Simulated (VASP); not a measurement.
Set up this calculation in VASP 6.6.1, as the native input.

```yaml
Task: single point
Functional: HSE06
Potentials_or_basis: VASP PAW PBE potentials, release 64 (Ag, Cl)
Cutoff: 520 eV
k_mesh: 6 × 6 × 6
Occupations: gaussian, width 0.01 eV
Spin: no spin polarisation
Dipole_correction: no
Grid_for_exact_exchange_PRECFOCK: Normal
Further_INCAR_settings: ALGO = Normal; EDIFF = 1e-07; NBANDS = 16
Share_of_exact_exchange: 0.25
Screening_parameter: 0.2079 1/Å
```

AgCl:

```
Ag Cl
1.0
     0.00000    2.80562    2.80562
     2.80562    0.00000    2.80562
     2.80562    2.80562    0.00000
Ag Cl
1 1
Cartesian
  0.0000 0.0000 0.0000
  2.8056 2.8056 2.8056
```

This cell differs from its parent crystal: strain +1.2%.

These files were run (other wordings do the same):

POSCAR

```
AgCl
1.0
    0.0000000000      2.8056186827      2.8056186827
    2.8056186827      0.0000000000      2.8056186827
    2.8056186827      2.8056186827      0.0000000000
Ag Cl
1 1
Direct
    0.0000000000      0.0000000000      0.0000000000
    0.5000000000      0.5000000000      0.5000000000
```

INCAR.step1

```
ALGO     = Normal         # electronic algorithm
EDIFF    = 1E-5           # SCF threshold, eV
ENCUT    = 520            # plane-wave cutoff, eV
GGA      = PE             # functional
ISIF     = 2              # what is computed and relaxed
ISMEAR   = 0              # smearing method
LASPH    = T              # aspherical terms in the spheres
LREAL    = F              # projectors in reciprocal space
LWAVE    = T              # write WAVECAR
NBANDS   = 16             # bands
NELM     = 60             # most SCF steps
PREC     = Accurate       # precision mode
SIGMA    = 0.01           # smearing width, eV
```

INCAR.step2

```
ALGO     = Normal         # electronic algorithm
EDIFF    = 1E-7           # SCF threshold, eV
ENCUT    = 520            # plane-wave cutoff, eV
GGA      = PE             # functional
HFSCREEN = 0.2079         # screening, 1/A
ISIF     = 2              # what is computed and relaxed
ISMEAR   = 0              # smearing method
ISTART   = 1            
LASPH    = T              # aspherical terms in the spheres
LCHARG   = T              # write CHGCAR
LELF     = T              # ELF
LHFCALC  = T              # exact exchange
LREAL    = F              # projectors in reciprocal space
LVHAR    = T            
LWAVE    = F              # write WAVECAR
NBANDS   = 16             # bands
NELM     = 60             # most SCF steps
PREC     = Accurate       # precision mode
PRECFOCK = Normal       
SIGMA    = 0.01           # smearing width, eV
```

KPOINTS

```
k-points
0
Gamma
  6 6 6
```

Potentials or basis: VASP PAW PBE potentials, release 64 (Ag, Cl).

Run with:

```console
$ cat potpaw_PBE.64/Ag/POTCAR potpaw_PBE.64/Cl/POTCAR > POTCAR
$ cp INCAR.step1 INCAR
$ mpirun -np 1 vasp_std > vasp.out
$ cp INCAR.step2 INCAR
$ mpirun -np 1 vasp_std > vasp.out
```

It gave:

- Pressure: -0.3 GPa
- Band gap on the k mesh: 2.41 eV (least direct gap 4.49 eV)

Caveat: the cell differs from its parent crystal (strain +1.2%); the PAW data sets were made with another functional, which shifts forces and pressure a little.

It took 63 min on 1 thread of Intel Xeon 8259CL, with other jobs on the host, peak memory 0.29 GiB.
